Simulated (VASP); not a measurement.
# WS2 (P1) in VASP: electric field gradients with PBE

Aim: the electric field gradients of WS2 with PBE.

All numbers are computed with VASP 6.6.1; they aren't measurements. Logs are shortened: lines on timing, memory, paths and dates and some standing lists are left out, and cuts for length are marked.

## (1) The cell of the first run

The typed cell holds 3 atoms: a = 6.507 Å, b = 6.403 Å, c = 6.376 Å, α = 28.24°, β = 28.74°, γ = 28.31°.

## (2) Electric field gradients, PBE (equal xy, yz and zx shear strains of +3 %)

Input file INCAR:

```
SYSTEM = WS2
PREC     = Accurate       ! precision mode
ENCUT    = 520            ! plane-wave cutoff, eV
EDIFF    = 1E-8           ! SCF threshold, eV
ISMEAR   = -1             ! smearing method
SIGMA    = 0.08           ! smearing width, eV
LREAL    = .FALSE.        ! projectors in reciprocal space
LASPH    = .TRUE.         ! aspherical terms in the spheres
NELM     = 100            ! most SCF steps
ALGO     = Normal         ! electronic algorithm
ISIF     = 2              ! what is computed and relaxed
LWAVE    = .FALSE.        ! write WAVECAR
LCHARG   = .FALSE.        ! write CHGCAR
GGA      = PE             ! functional
LEFG     = .TRUE.       
NBANDS   = 20             ! bands
KPAR     = 4
```

Input file KPOINTS:

```
Automatic mesh
0
G
  13 13 13
  0 0 0
```

Input file POSCAR:

```
WS2
1.0
    1.6851248788      1.0277712527      6.2006895502
   -1.4728758898      0.9804012411      6.1533195387
    0.0651008611     -1.7308226438      6.1359809111
W S
1 2
Direct
    0.0000000000      0.0000000000      0.0000000000
    0.7503000000      0.7503000000      0.7503000000
    0.5810000000      0.5810000000      0.5810000000
```

Potentials or basis: VASP PAW PBE potentials, release 64 (W_sv, S).

Command:

```console
$ cat potpaw_PBE.64/W_sv/POTCAR potpaw_PBE.64/S/POTCAR > POTCAR
$ mpirun -np 4 vasp_std > vasp.out
```

OUTCAR:

```text
SYSTEM = WS2
   PREC = Accurate
   ENCUT = 520
   EDIFF = 1E-8
   ISMEAR = -1
   LREAL = .FALSE.
   LASPH = .TRUE.
   NELM = 100
   ISIF = 2
   GGA = PE

 ion  position               nearest neighbor table
   1  0.000  0.000  0.000-   2 2.36   2 2.36   3 2.38   3 2.41   3 2.45   2 2.46
   2  0.750  0.750  0.750-   1 2.36   1 2.36   1 2.46
   3  0.581  0.581  0.581-   1 2.38   1 2.41   1 2.45

  LATTYP: Found a triclinic cell.
 ALAT       =     3.1171153441
 B/A-ratio  =     1.0133443553
 C/A-ratio  =     2.0454022099
 COS(alpha) =     0.0205699149
 COS(beta)  =     0.2358051046
 COS(gamma) =     0.4801591939

  Lattice vectors:

 A1 = (   1.5379767509,  -2.7112238849,  -0.0173386276)
 A2 = (   3.1580007686,   0.0473700116,   0.0473700115)
 A3 = (   0.0651008611,  -1.7308226438,   6.1359809111)

Analysis of symmetry for initial positions (statically):
=====================================================================
 Subroutine PRICEL returns:
 Original cell was already a primitive cell.

 Routine SETGRP: Setting up the symmetry group for a
 triclinic supercell.

 Subroutine GETGRP returns: Found  1 space group operations
 (whereof  1 operations were pure point group operations)
 out of a pool of  2 trial point group operations.

The static configuration has the point symmetry C_1 .

Analysis of symmetry for dynamics (positions and initial velocities):
=====================================================================
 Subroutine PRICEL returns:
 Original cell was already a primitive cell.

 Routine SETGRP: Setting up the symmetry group for a
 triclinic supercell.

 Subroutine GETGRP returns: Found  1 space group operations
 (whereof  1 operations were pure point group operations)
 out of a pool of  2 trial point group operations.

The dynamic configuration has the point symmetry C_1 .

 Subroutine INISYM returns: Found  1 space group operations
 (whereof  1 operations are pure point group operations),
 and found     1 'primitive' translations

----------------------------------------------------------------------------------------

                                     Primitive cell

  volume of cell :      53.1961

  direct lattice vectors                    reciprocal lattice vectors
     1.685124879  1.027771253  6.200689550     0.313293878  0.177421200  0.046722591
    -1.472875890  0.980401241  6.153319539    -0.320299095  0.186784643  0.056086034
     0.065100861 -1.730822644  6.135980911     0.004606371 -0.366604688  0.059513292

  length of vectors
     6.507265978  6.402647212  6.375754613     0.363062441  0.375000875  0.371432427

  position of ions in fractional coordinates (direct lattice)
     0.000000000  0.000000000  0.000000000
     0.750300000  0.750300000  0.750300000
     0.581000000  0.581000000  0.581000000

  ion indices of the primitive-cell ions
   primitive index   ion index
                 1           1
                 2           2
                 3           3

----------------------------------------------------------------------------------------

 KPOINTS: Automatic mesh

Automatic generation of k-mesh.
 Grid dimensions read from file:
 generate k-points for:   13   13   13

 Generating k-lattice:

  Cartesian coordinates                     Fractional coordinates (reciprocal lattice)
     0.024099529  0.013647785  0.003594045     0.076923077  0.000000000  0.000000000
    -0.024638392  0.014368049  0.004314310    -0.000000000  0.076923077 -0.000000000
     0.000354336 -0.028200361  0.004577946    -0.000000000 -0.000000000  0.076923077

  Length of vectors
     0.027927880  0.028846221  0.028571725

  Shift w.r.t. Gamma in fractional coordinates (k-lattice)
     0.000000000  0.000000000  0.000000000

 Subroutine IBZKPT returns following result:
 ===========================================

 Found   1099 irreducible k-points:

 Following reciprocal coordinates:
            Coordinates               Weight
  0.000000  0.000000  0.000000      1.000000
  0.076923  0.000000 -0.000000      2.000000
  0.153846  0.000000 -0.000000      2.000000
  0.230769  0.000000  0.000000      2.000000
  0.307692  0.000000 -0.000000      2.000000
  0.384615 -0.000000  0.000000      2.000000
[... 16 lines left out ...]
  0.153846  0.153846 -0.000000      2.000000
  0.230769  0.153846  0.000000      2.000000
 [... further k-points ...]
   k-points           NKPTS =   1099   k-points in BZ     NKDIM =   1099   number of bands    NBANDS=     20
   number of dos      NEDOS =    301   number of ions     NIONS =      3
   total plane-waves  NPLWV = 110592
   dimension x,y,z NGX =    48 NGY =   48 NGZ =   48
   dimension x,y,z NGXF=    96 NGYF=   96 NGZF=   96
   ions per type =               1   2
   NGX,Y,Z   is equivalent  to a cutoff of  12.26, 12.46, 12.52 a.u.
   NGXF,Y,Z  is equivalent  to a cutoff of  24.53, 24.93, 25.03 a.u.
 SYSTEM =  WS2
   PREC   = accura    normal or accurate (medium, high low for compatibility)
   ISTART =      0    job   : 0-new  1-cont  2-samecut
   ICHARG =      2    charge: 1-file 2-atom 10-const
   ISPIN  =      1    spin polarized calculation?
   LNONCOLLINEAR =      F non collinear calculations
   LSORBIT =      F    spin-orbit coupling
   LASPH  =      T    aspherical Exc in radial PAW
   ENCUT  =  520.0 eV  38.22 Ry    6.18 a.u.  12.10 11.90 11.85*2*pi/ulx,y,z
   NELM   =    100;   NELMIN=  2; NELMDL= -5     # of ELM steps
   EDIFF  = 0.1E-07   stopping-criterion for ELM
   LREAL  =      F    real-space projection
   EDIFFG = 0.1E-06   stopping-criterion for IOM
   NSW    =      0    number of steps for IOM
   IBRION =     -1    ionic relax: 0-MD 1-quasi-New 2-CG
   NFREE  =      0    steps in history (QN), initial steepest desc. (CG)
   ISIF   =      2    stress and relaxation
   ISYM   =      2    0-nonsym 1-usesym 2-fastsym
   POTIM  = 0.5000    time-step for ionic-motion
   TEBEG  =    0.0;   TEEND  =   0.0 temperature during run
   PSTRESS=    0.0 pullay stress
   NELECT =      26.0000    total number of electrons
   NUPDOWN=      -1.0000    fix difference up-down
   EMIN   =  10.00;   EMAX   =-10.00  energy-range for DOS
   EFERMI =   0.00;   METHOD = LEGACY
   ISMEAR =    -1;   SIGMA  =   0.08  broadening in eV -4-tet -1-fermi 0-gaus
   EFERMI_NEDOS =   21; number of points for ismear=-14 and -15
   IALGO  =     38    algorithm
   IMIX   =      4    mixing-type and parameters
     AMIX     =   0.40;   BMIX     =  1.00
     AMIX_MAG =   1.60;   BMIX_MAG =  1.00
  volume/ion in A,a.u.               =      17.73       119.66
  Fermi-wavevector in a.u.,A,eV,Ry     =   1.289553  2.436902 22.625768  1.662947
  Thomas-Fermi vector in A             =   2.421439
   LORBIT       =      0    0 simple, 1 ext, 2 COOP (PROOUT), +10 PAW based schemes
   GGA     = PE    functional components
   LHFCALC =     F    Hartree Fock is set to
   AEXX    =    0.0000 exact exchange contribution
   IVDW    =     0    specifies the selected vdW correction
   LEPSILON=     F    determine dielectric tensor
   LRPA    =     F    only Hartree local field effects (RPA)
 non-spin polarized calculation
  energy-cutoff  :      520.00
  volume of cell :       53.20
 maximum number of plane-waves:      1453
   NGX = 25   NGY = 23   NGZ = 23

 number of electron      26.0000001 magnetization

 Free energy of the ion-electron system (eV)
  ---------------------------------------------------
  ext. energy  EPLUGINS =         0.00000000
  ---------------------------------------------------
  free energy    TOTEN  =       -23.54341125 eV

  energy without entropy =      -23.54338514  energy(sigma->0) =      -23.54339819

 E-fermi :   7.9543     XC(G=0): -10.9453

 val. band max:        7.5058225713   @ k =   0.4615   0.4615   0.4615
 cond. band min:       8.5598997488   @ k =  -0.1538   0.0000   0.1538
 fundamental gap:      1.0540771776
 Fermi energy:         7.9543365281

 k-point     1 :       0.0000    0.0000    0.0000
  band No.  band energies     occupation
      1     -67.1271      2.00000
      2     -31.3917      2.00000
      3     -31.2404      2.00000
      4     -31.1891      2.00000
      5      -8.1618      2.00000
      6      -6.1685      2.00000
[... 12 lines left out ...]
     19      15.3719      0.00000
     20      16.0247      0.00000

 k-point     2 :       0.0769    0.0000   -0.0000
  band No.  band energies     occupation
      1     -67.1261      2.00000
      2     -31.3881      2.00000
      3     -31.2596      2.00000
      4     -31.1944      2.00000
      5      -8.0637      2.00000
      6      -6.1401      2.00000
[... 12 lines left out ...]
     19      15.7253      0.00000
     20      16.0960      0.00000

 k-point     3 :       0.1538    0.0000   -0.0000
  band No.  band energies     occupation
      1     -67.1233      2.00000
      2     -31.3782      2.00000
      3     -31.3140      2.00000
      4     -31.2077      2.00000
      5      -7.7816      2.00000
      6      -6.0587      2.00000
[... 12 lines left out ...]
     19      15.9329      0.00000
     20      16.4677      0.00000

 k-point     4 :       0.2308    0.0000    0.0000
  band No.  band energies     occupation
      1     -67.1195      2.00000
      2     -31.3911      2.00000
      3     -31.3639      2.00000
      4     -31.2252      2.00000
      5      -7.3521      2.00000
      6      -5.9369      2.00000
[... 429 lines left out ...]
 k-point    23 :       0.1538    0.1538   -0.0000
  band No.  band energies     occupation
      1     -67.1229      2.00000
      2     -31.3772      2.00000
      3     -31.3002      2.00000
      4     -31.2285      2.00000
      5      -7.7557      2.00000
      6      -6.0742      2.00000
[... 12 lines left out ...]
     19      15.9394      0.00000
     20      16.5449      0.00000

 k-point    24 :       0.2308    0.1538    0.0000
  band No.  band energies     occupation
      1     -67.1206      2.00000
      2     -31.3688      2.00000
      3     -31.3492      2.00000
      4     -31.2366      2.00000
      5      -7.4926      2.00000
      6      -6.0063      2.00000
[... 12 lines left out ...]
     19      16.0309      0.00000
     20      16.4262      0.00000

 [... further k-points ...]
[... 5 lines left out ...]
  --------------------------------------------------------------------------------------
  -------------------------------------------------------------------------------------
  Total        1.5482720      1.7087616      1.8009391     -1.0658868     -1.5117011     -1.5696835
  in kB       46.6313128     51.4649855     54.2412135    -32.1026923    -45.5298593    -47.2761918
  external PRESSURE =      50.7791706 kB  Pullay stress =       0.0000000 kB

 VOLUME and BASIS-vectors are now :
 -----------------------------------------------------------------------------
  energy-cutoff  :      520.00
  volume of cell :       53.20
      direct lattice vectors                 reciprocal lattice vectors
     1.685124879  1.027771253  6.200689550     0.313293878  0.177421200  0.046722591
    -1.472875890  0.980401241  6.153319539    -0.320299095  0.186784643  0.056086034
     0.065100861 -1.730822644  6.135980911     0.004606371 -0.366604688  0.059513292

 POSITION                                       TOTAL-FORCE (eV/Angst)
 -----------------------------------------------------------------------------------
      0.00000      0.00000      0.00000         0.197386      0.025001     -0.680644
      0.20810      0.20810     13.87304        -0.564914     -0.466400      0.605968
      0.16114      0.16114     10.74268         0.367528      0.441399      0.074675
 -----------------------------------------------------------------------------------
    total drift:                               -0.000088      0.000073      0.000090

  FREE ENERGIE OF THE ION-ELECTRON SYSTEM (eV)
  ---------------------------------------------------
  free  energy   TOTEN  =       -23.5434112478 eV

  energy  without entropy=      -23.5433851411  energy(sigma->0) =      -23.54339819

 Electric field gradients (V/A^2)
---------------------------------------------------------------------
 ion       V_xx      V_yy      V_zz      V_xy      V_xz      V_yz
---------------------------------------------------------------------
   1      77.790    74.884  -152.674    35.899    61.035    59.541
   2      27.668    21.255   -48.923     5.476     9.391     7.549
   3      17.280    23.450   -40.730    -0.809     6.004     7.457
---------------------------------------------------------------------

 Electric field gradients after diagonalization (V/A^2)
 (convention: |V_zz| > |V_xx| > |V_yy|)
----------------------------------------------------------------------
 ion       V_xx      V_yy      V_zz     asymmetry (V_yy - V_xx)/ V_zz
----------------------------------------------------------------------
   1     137.334    40.410  -177.744       0.545
   2      32.551    18.161   -50.712       0.284
   3      24.307    17.894   -42.202       0.152
----------------------------------------------------------------------

           NMR quadrupolar parameters

 Cq : quadrupolar parameter    Cq=e*Q*V_zz/h
 eta: asymmetry parameters     (V_yy - V_xx)/ V_zz
 Q  : nuclear electric quadrupole moment in mb (millibarn)
----------------------------------------------------------------------
 ion       Cq(MHz)       eta       Q (mb)
----------------------------------------------------------------------
   1      -0.430       0.545       1.000
   2      -0.123       0.284       1.000
   3      -0.102       0.152       1.000
----------------------------------------------------------------------
```

Wall time 27 min (4 MPI ranks of Oxide Virtual Turin-like, shared host); peak memory 1.1 GiB.

Results:

| Property | Result |
| --- | --- |
| Free energy | -23.5434 eV |
| Pressure | 5.1 GPa |
| Largest force | 0.951 eV/Å |
| Band gap on the k mesh | 1.05 eV (least direct gap 2.02 eV) |
| Largest electric field gradient by atom | W -177.7; S -50.7, -42.2 V/Å² |

Forces in eV/Å, atoms in the order of the input:
```
W    0.197  0.025 -0.681
S   -0.565 -0.466  0.606
S    0.368  0.441  0.075
```

Electric field gradients, principal values (V/Å²):
```
atom   least   middle  greatest (by size)
 1 W  40.410  137.334            -177.744
 2 S  18.161   32.551             -50.712
 3 S  17.894   24.307             -42.202
```

Caveat: the cell differs from its parent crystal (equal xy, yz and zx shear strains of +3 %); the cell stands under pressure; without QUAD_EFG the Cq values of the log hold for a quadrupole moment of 1 mb, not for the nuclei; spin-orbit coupling is left out, which moves the levels of the heavy elements. A k mesh can miss the band edges.
